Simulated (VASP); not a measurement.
Set up this calculation in VASP 6.6.1, as the native input.

- Task: single point
- Functional: PBE
- Dispersion: D3(BJ)
- Potentials or basis: VASP PAW PBE potentials, release 64 (Pt, S)
- Cutoff: 400 eV
- k mesh: 9 × 9 × 1
- Occupations: gaussian, width 0.1 eV
- Spin: no spin polarisation
- Dipole correction: yes
- Further INCAR settings: ALGO = Normal; EDIFF = 1e-06; NBANDS = 18; NELMDL = -8

The structure of PtS2 lies in POSCAR:

```
PtS2
1.0
    3.4282864033      0.0000000000      0.0000000000
   -1.7141432016      2.9689831167      0.0000000000
    0.0000000000      0.0000000000     18.3350130308
Pt S
1 2
Direct
    0.0000000000      0.0000000000      0.2954732842
    0.3333333333      0.6666666667      0.3727847381
    0.3333333333      0.6666666667      0.2181618302
```

One way to write it, as run:

INCAR

```
ALGO = Normal ; DIPOL = 0.5 0.5 0.295
EDIFF = 1E-6 ; ENCUT = 400
GGA = PE ; GGA_COMPAT = False
IDIPOL = 3 ; ISIF = 2
ISMEAR = 0 ; IVDW = 12
LASPH = True ; LCHARG = False
LDIPOL = True ; LREAL = False
LWAVE = False ; NBANDS = 18
NELM = 120 ; NELMDL = -8
PREC = Accurate ; SIGMA = 0.1
```

KPOINTS

```
k-points
0
Gamma
  9 9 1
```

Potentials or basis: VASP PAW PBE potentials, release 64 (Pt, S).

Command:

```console
$ cat potpaw_PBE.64/Pt/POTCAR potpaw_PBE.64/S/POTCAR > POTCAR
$ mpirun -np 1 vasp_std > vasp.out
```

It gave:

```json
{
  "Largest force": "0.052 eV/Å",
  "Band gap on the k mesh": "zero (bands 11 and 12 overlap by 0.44 eV)",
  "Dispersion energy per atom": "-0.285 eV"
}
```

Caveat: spin-orbit coupling is left out, which moves the levels of the heavy elements.

Wall time 28 s on 1 thread of Intel Xeon 8481C (shared host), peak memory 0.25 GiB.
